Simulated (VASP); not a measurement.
# KPrI4 (P6/mmm) in VASP: relaxation of cell and atoms with PBE

Aim: the relaxation of cell and atoms of KPrI4 with PBE.

All numbers are computed with VASP 6.6.1; they aren't measurements. Logs are shortened: lines on timing, memory, paths and dates and some standing lists are left out, and cuts for length are marked.

## 1. The cell of the first run

The structure is hexagonal, space group P6/mmm (No. 191). The conventional cell has a = 7.376 Å, b = 7.376 Å, c = 5.798 Å, α = 90.00°, β = 90.00°, γ = 120.00°. K (site symmetry 6/mmm) has 2 Pr at 2.90 Å within 3.8 Å. Pr (site symmetry 6/mmm) has 2 K at 2.90 Å within 3.8 Å. Within 3.8 Å of I (site symmetry -6m2) lie 2 I at 2.90 Å. Within 3.8 Å of I (site symmetry -6m2) lie 2 I at 2.90 Å.

The cell was generated, and may not be a known phase.

## 2. Relaxation of cell and atoms, PBE

Input file INCAR:

```
SYSTEM = KPrI4
ALGO     = Normal         ! electronic algorithm
EDIFF    = 1E-7           ! SCF threshold, eV
EDIFFG   = -0.08          ! ionic threshold
ENCUT    = 500            ! plane-wave cutoff, eV
GGA      = PE             ! functional
GGA_COMPAT= .False.      
IBRION   = 2              ! ionic algorithm
ISIF     = 3              ! what is computed and relaxed
ISMEAR   = 0              ! smearing method
LASPH    = .True.         ! aspherical terms in the spheres
LCHARG   = .False.        ! write CHGCAR
LMAXMIX  = 6              ! l up to which the mixer works
LREAL    = .False.        ! projectors in reciprocal space
LWAVE    = .False.        ! write WAVECAR
NELM     = 200            ! most SCF steps
NELMIN   = 4            
NSW      = 36             ! ionic steps
PREC     = Accurate       ! precision mode
SIGMA    = 0.15           ! smearing width, eV
```

Input file KPOINTS:

```
k-points
0
Gamma
  2 2 2
  0 0 0
```

Input file POSCAR:

```
KPrI4
1.0
    7.3760699000      0.0000000000      0.0000000000
   -3.6880349500      6.3878639200      0.0000000000
    0.0000000000      0.0000000000      5.7984517600
K Pr I
1 1 4
Direct
    0.0000000000      0.0000000000      0.0000000000
    0.0000000000      0.0000000000      0.5000000000
    0.3333333300      0.6666666700      0.0000000000
    0.6666666700      0.3333333300      0.0000000000
    0.3333333300      0.6666666700      0.5000000000
    0.6666666700      0.3333333300      0.5000000000
```

Potentials or basis: VASP PAW PBE potentials, release 64 (K_sv, Pr_3, I), 4f in core.

Launch:

```bash
> cat potpaw_PBE.64/K_sv/POTCAR potpaw_PBE.64/Pr_3/POTCAR potpaw_PBE.64/I/POTCAR > POTCAR
> mpirun -np 1 vasp_std > vasp.out
```

OUTCAR:

```text
SYSTEM = KPrI4
   EDIFF = 1E-7
   EDIFFG = -0.08
   ENCUT = 500
   GGA = PE
   IBRION = 2
   ISIF = 3
   ISMEAR = 0
   LASPH = .True.
   LREAL = .False.
   NELM = 200
   NELMIN = 4
   NSW = 36
   PREC = Accurate

 ion  position               nearest neighbor table
   1  0.000  0.000  0.000-   2 2.90   2 2.90
   2  0.000  0.000  0.500-   1 2.90   1 2.90
   3  0.333  0.667  0.000-   5 2.90   5 2.90
   4  0.667  0.333  0.000-   6 2.90   6 2.90
   5  0.333  0.667  0.500-   3 2.90   3 2.90
   6  0.667  0.333  0.500-   4 2.90   4 2.90

  LATTYP: Found a hexagonal cell.
 ALAT       =     7.3760699000
 C/A-ratio  =     0.7861167042

  Lattice vectors:

 A1 = (   7.3760699000,   0.0000000000,   0.0000000000)
 A2 = (  -3.6880349500,   6.3878639200,   0.0000000000)
 A3 = (   0.0000000000,   0.0000000000,   5.7984517600)

Analysis of symmetry for initial positions (statically):
=====================================================================
 Subroutine PRICEL returns:
 Original cell was already a primitive cell.

 Routine SETGRP: Setting up the symmetry group for a
 hexagonal supercell.

 Subroutine GETGRP returns: Found 24 space group operations
 (whereof 24 operations were pure point group operations)
 out of a pool of 24 trial point group operations.

The static configuration has the point symmetry D_6h.

Analysis of symmetry for dynamics (positions and initial velocities):
=====================================================================
 Subroutine PRICEL returns:
 Original cell was already a primitive cell.

 Routine SETGRP: Setting up the symmetry group for a
 hexagonal supercell.

 Subroutine GETGRP returns: Found 24 space group operations
 (whereof 24 operations were pure point group operations)
 out of a pool of 24 trial point group operations.

The dynamic configuration has the point symmetry D_6h.

 Subroutine INISYM returns: Found 24 space group operations
 (whereof 24 operations are pure point group operations),
 and found     1 'primitive' translations

----------------------------------------------------------------------------------------

                                     Primitive cell

  volume of cell :     273.2076

  direct lattice vectors                    reciprocal lattice vectors
     7.376069900  0.000000000  0.000000000     0.135573553  0.078273427  0.000000000
    -3.688034950  6.387863920  0.000000000     0.000000000  0.156546854  0.000000000
     0.000000000  0.000000000  5.798451760     0.000000000  0.000000000  0.172459829

  length of vectors
     7.376069900  7.376069906  5.798451760     0.156546854  0.156546854  0.172459829

  position of ions in fractional coordinates (direct lattice)
     0.000000000  0.000000000  0.000000000
     0.000000000  0.000000000  0.500000000
     0.333333330  0.666666670  0.000000000
     0.666666670  0.333333330  0.000000000
     0.333333330  0.666666670  0.500000000
     0.666666670  0.333333330  0.500000000

  ion indices of the primitive-cell ions
   primitive index   ion index
                 1           1
                 2           2
                 3           3
                 4           4
                 5           5
                 6           6

----------------------------------------------------------------------------------------

 KPOINTS: k-points

Automatic generation of k-mesh.
 Grid dimensions read from file:
 generate k-points for:    2    2    2

 Generating k-lattice:

  Cartesian coordinates                     Fractional coordinates (reciprocal lattice)
     0.067786776  0.039136713  0.000000000     0.500000000  0.000000000  0.000000000
     0.000000000  0.078273427  0.000000000     0.000000000  0.500000000  0.000000000
     0.000000000  0.000000000  0.086229915     0.000000000  0.000000000  0.500000000

  Length of vectors
     0.078273427  0.078273427  0.086229915

  Shift w.r.t. Gamma in fractional coordinates (k-lattice)
     0.000000000  0.000000000  0.000000000

 Subroutine IBZKPT returns following result:
 ===========================================

 Found      4 irreducible k-points:

 Following reciprocal coordinates:
            Coordinates               Weight
  0.000000  0.000000  0.000000      1.000000
  0.500000 -0.000000  0.000000      3.000000
  0.000000  0.000000  0.500000      1.000000
  0.500000 -0.000000  0.500000      3.000000
   k-points           NKPTS =      4   k-points in BZ     NKDIM =      4   number of bands    NBANDS=     28
   number of dos      NEDOS =    301   number of ions     NIONS =      6
   total plane-waves  NPLWV = 122472
   dimension x,y,z NGX =    54 NGY =   54 NGZ =   42
   dimension x,y,z NGXF=   108 NGYF=  108 NGZF=   84
   ions per type =               1   1   4
   NGX,Y,Z   is equivalent  to a cutoff of  12.17, 12.17, 12.04 a.u.
   NGXF,Y,Z  is equivalent  to a cutoff of  24.34, 24.34, 24.08 a.u.
 SYSTEM =  KPrI4
   PREC   = accura    normal or accurate (medium, high low for compatibility)
   ISTART =      0    job   : 0-new  1-cont  2-samecut
   ICHARG =      2    charge: 1-file 2-atom 10-const
   ISPIN  =      1    spin polarized calculation?
   LNONCOLLINEAR =      F non collinear calculations
   LSORBIT =      F    spin-orbit coupling
   LASPH  =      T    aspherical Exc in radial PAW
   ENCUT  =  500.0 eV  36.75 Ry    6.06 a.u.  13.45 13.45 10.57*2*pi/ulx,y,z
   NELM   =    200;   NELMIN=  4; NELMDL= -5     # of ELM steps
   EDIFF  = 0.1E-06   stopping-criterion for ELM
   LREAL  =      F    real-space projection
   EDIFFG = -.8E-01   stopping-criterion for IOM
   NSW    =     36    number of steps for IOM
   IBRION =      2    ionic relax: 0-MD 1-quasi-New 2-CG
   NFREE  =      1    steps in history (QN), initial steepest desc. (CG)
   ISIF   =      3    stress and relaxation
   ISYM   =      2    0-nonsym 1-usesym 2-fastsym
   POTIM  = 0.5000    time-step for ionic-motion
   TEBEG  =    0.0;   TEEND  =   0.0 temperature during run
   PSTRESS=    0.0 pullay stress
   NELECT =      48.0000    total number of electrons
   NUPDOWN=      -1.0000    fix difference up-down
   EMIN   =  10.00;   EMAX   =-10.00  energy-range for DOS
   EFERMI =   0.00;   METHOD = LEGACY
   ISMEAR =     0;   SIGMA  =   0.15  broadening in eV -4-tet -1-fermi 0-gaus
   EFERMI_NEDOS =   21; number of points for ismear=-14 and -15
   IALGO  =     38    algorithm
   IMIX   =      4    mixing-type and parameters
     AMIX     =   0.40;   BMIX     =  1.00
     AMIX_MAG =   1.60;   BMIX_MAG =  1.00
  volume/ion in A,a.u.               =      45.53       307.28
  Fermi-wavevector in a.u.,A,eV,Ry     =   0.916905  1.732699 11.438619  0.840715
  Thomas-Fermi vector in A             =   2.041813
   LORBIT       =      0    0 simple, 1 ext, 2 COOP (PROOUT), +10 PAW based schemes
   GGA     = PE    functional components
   LHFCALC =     F    Hartree Fock is set to
   AEXX    =    0.0000 exact exchange contribution
   IVDW    =     0    specifies the selected vdW correction
   LEPSILON=     F    determine dielectric tensor
   LRPA    =     F    only Hartree local field effects (RPA)
 conjugate gradient relaxation of ions
 non-spin polarized calculation
 Gauss-broadening in eV      SIGMA  =   0.15
  energy-cutoff  :      500.00
  volume of cell :      273.21
 maximum number of plane-waves:      6999
 NGX is ok and might be reduce to    54

--------------------------------------- Ionic step        1  -------------------------------------------

 number of electron      47.9999993 magnetization

 Free energy of the ion-electron system (eV)
  ---------------------------------------------------
  ext. energy  EPLUGINS =         0.00000000
  ---------------------------------------------------
  free energy    TOTEN  =       -10.81963871 eV

  energy without entropy =      -10.73036885  energy(sigma->0) =      -10.77500378

------------------------ aborting loop because EDIFF is reached ----------------------------------------

  FORCE on cell =-STRESS in cart. coord.  units (eV):
  Direction    XX          YY          ZZ          XY          YZ          ZX
  --------------------------------------------------------------------------------------
  -------------------------------------------------------------------------------------
  Total       -7.0915901     -7.0915902     31.1309446      0.0000000      0.0000000      0.0000000
  in kB      -41.5873725    -41.5873725    182.5619024      0.0000000      0.0000000      0.0000000
  external PRESSURE =      33.1290525 kB  Pullay stress =       0.0000000 kB
[... 101 lines left out ...]
  FREE ENERGIE OF THE ION-ELECTRON SYSTEM (eV)
  ---------------------------------------------------
  free  energy   TOTEN  =       -13.5122983172 eV

  energy  without entropy=      -13.4414266562  energy(sigma->0) =      -13.47686249

[... ionic steps 4 to 10 ...]

--------------------------------------- Ionic step       11  -------------------------------------------

 number of electron      48.0000061 magnetization

------------------------ aborting loop because EDIFF is reached ----------------------------------------

  FORCE on cell =-STRESS in cart. coord.  units (eV):
  Direction    XX          YY          ZZ          XY          YZ          ZX
  --------------------------------------------------------------------------------------
  -------------------------------------------------------------------------------------
  Total        0.1299212      0.1299212     -0.6544500      0.0000000     -0.0000000      0.0000000
  in kB        0.6439542      0.6439542     -3.2437813      0.0000000     -0.0000000      0.0000000
  external PRESSURE =      -0.6519576 kB  Pullay stress =       0.0000000 kB
[... 65 lines left out ...]
  energy  without entropy=      -15.3803478253  energy(sigma->0) =      -15.45676039

--------------------------------------- Ionic step       13  -------------------------------------------

 number of electron      47.9999962 magnetization

 Free energy of the ion-electron system (eV)
  ---------------------------------------------------
  ext. energy  EPLUGINS =         0.00000000
  ---------------------------------------------------
  free energy    TOTEN  =       -15.54192261 eV

  energy without entropy =      -15.39416792  energy(sigma->0) =      -15.46804526

 E-fermi :   1.7552     XC(G=0):  -6.9274

 val. band max:        1.7455460359   @ k =   0.5000  -0.0000   0.0000
 cond. band min:       1.8247184186   @ k =   0.5000  -0.0000   0.0000
 fundamental gap:      0.0791723827
 Fermi energy:         1.7551821550

 k-point     1 :       0.0000    0.0000    0.0000
  band No.  band energies     occupation
      1     -37.2139      2.00000
      2     -28.3591      2.00000
      3     -19.0952      2.00000
      4     -19.0161      2.00000
      5     -19.0161      2.00000
      6     -12.2466      2.00000
[... 20 lines left out ...]
     27       2.0239      0.01130
     28       2.8651      0.00000

 k-point     2 :       0.5000   -0.0000    0.0000
  band No.  band energies     occupation
      1     -37.2138      2.00000
      2     -28.3589      2.00000
      3     -19.0947      2.00000
      4     -19.0332      2.00000
      5     -19.0184      2.00000
      6     -11.9601      2.00000
[... 20 lines left out ...]
     27       2.0752      0.00255
     28       2.6357      0.00000

 k-point     3 :       0.0000    0.0000    0.5000
  band No.  band energies     occupation
      1     -37.2139      2.00000
      2     -28.3591      2.00000
      3     -19.0950      2.00000
      4     -19.0160      2.00000
      5     -19.0160      2.00000
      6     -12.2466      2.00000
[... 20 lines left out ...]
     27       2.0434      0.00658
     28       2.9316      0.00000

 k-point     4 :       0.5000   -0.0000    0.5000
  band No.  band energies     occupation
      1     -37.2138      2.00000
      2     -28.3589      2.00000
      3     -19.0946      2.00000
      4     -19.0332      2.00000
      5     -19.0184      2.00000
      6     -11.9588      2.00000
[... 53 lines left out ...]
  FREE ENERGIE OF THE ION-ELECTRON SYSTEM (eV)
  ---------------------------------------------------
  free  energy   TOTEN  =       -15.5419226100 eV

  energy  without entropy=      -15.3941679186  energy(sigma->0) =      -15.46804526

 reached required accuracy - stopping structural energy minimisation
```

Wall time 6.5 min (1 thread of Intel Xeon 6975P-C (Granite Rapids), shared host); peak memory 0.38 GiB.

Results:

* Free energy: -15.5419 eV
* Relaxed volume: 52.37 Å³/atom
* Relaxed cell: a = 6.075 Å, b = 6.075 Å, c = 9.833 Å, α = 90.00°, β = 90.00°, γ = 120.00°
* Space group after relaxing (to 0.1 Å): P6/mmm (No. 191)
* Energy gained by relaxing: 787.0 meV/atom
* Ionic steps: 13
* Pressure after relaxing: 0.0 GPa
* Band gap on the k mesh: zero (bands 24 and 25 overlap by 0.09 eV)

The path:
| step | energy change (eV) | largest force (eV/Å) | pressure (GPa) | volume (Å³) |
| --- | --- | --- | --- | --- |
| 1 | 0.0000 | 0.0000 | 3.31 | 273.21 |
| 2 | -2.4804 | 0.0000 | -2.40 | 303.75 |
| 3 | -2.6927 | 0.0000 | -2.55 | 307.73 |
| 4 | -3.1826 | 0.0000 | -2.52 | 314.60 |
| 5 | -4.2469 | 0.0000 | -1.99 | 324.16 |
| 6 | -4.4047 | 0.0000 | 1.36 | 328.06 |
| 7 | -4.6887 | 0.0000 | -0.68 | 328.41 |
| 8 | -4.6993 | 0.0000 | -0.51 | 328.60 |
| 9 | -4.7026 | 0.0000 | -0.37 | 328.72 |
| 10 | -4.7081 | 0.0000 | 0.06 | 321.11 |
| 11 | -4.7091 | 0.0000 | -0.07 | 323.25 |
| 12 | -4.7135 | 0.0000 | -0.06 | 321.00 |
| 13 | -4.7223 | 0.0000 | -0.05 | 314.25 |

Final structure:
```
K Pr I
1.0
     6.07483    0.00000    0.00000
    -3.03742    5.26096    0.00000
     0.00000    0.00000    9.83274
K Pr I
1 1 4
Direct
  0.00000 0.00000 0.00000
  0.00000 0.00000 0.50000
  0.33333 0.66667 0.00000
  0.66667 0.33333 0.00000
  0.33333 0.66667 0.50000
  0.66667 0.33333 0.50000
```

Caveat: the k points lie up to 0.60 Å⁻¹ apart in the final cell; the volume moved by over 15 % at a fixed basis, so the end points are rough; spin-orbit coupling is left out, which moves the levels of the heavy elements; the 4f electrons are frozen in the core, so they carry no moment and show no levels; the run has no spin polarisation. Spin polarisation is off, so any magnetic state and its effect on volume and gap are missing.

The gap in the log of VASP goes by the Fermi energy; the results here count the filled bands.